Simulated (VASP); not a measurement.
A run of VASP 6.6.1:

INCAR

```
SYSTEM = MoS2
ALGO = Normal
EDIFF = 1E-8
ENCUT = 520
GGA = PS
ISIF = 2
ISMEAR = -1
KPAR = 4
LASPH = .True.
LCHARG = .False.
LEFG = .True.
LREAL = .False.
LWAVE = .False.
NBANDS = 20
NELM = 60
PREC = Accurate
SIGMA = 0.05
```

KPOINTS

```
k-points
0
Gamma
  13 13 13
  0 0 0
```

File POSCAR:

```
MoS2
1.0
    1.4759542120      0.7975072014      6.0859112998
   -1.6870465016      0.8449522120      6.1333563105
   -0.0644575603     -1.9180092634      6.1507223897
Mo S
1 2
Direct
    0.0000000000      0.0000000000      0.0000000000
    0.7484000000      0.7484000000      0.7484000000
    0.5849000000      0.5849000000      0.5849000000
```

Potentials or basis: VASP PAW PBE potentials, release 64 (Mo_sv, S).

Run with:

```bash
$ cat potpaw_PBE.64/Mo_sv/POTCAR potpaw_PBE.64/S/POTCAR > POTCAR
$ mpirun -np 4 vasp_std > vasp.out
```

Hardware: 4 MPI ranks on AMD EPYC 7R43 64-Core Processor (Zen 3), with other jobs on the host.

Estimate the wall time of this run.

Run time: 22 min on 4 MPI ranks on AMD EPYC 7R43 64-Core Processor (Zen 3) (shared host), peak memory 1.1 GiB a rank. Counts: scf iterations 16, k points 1099.
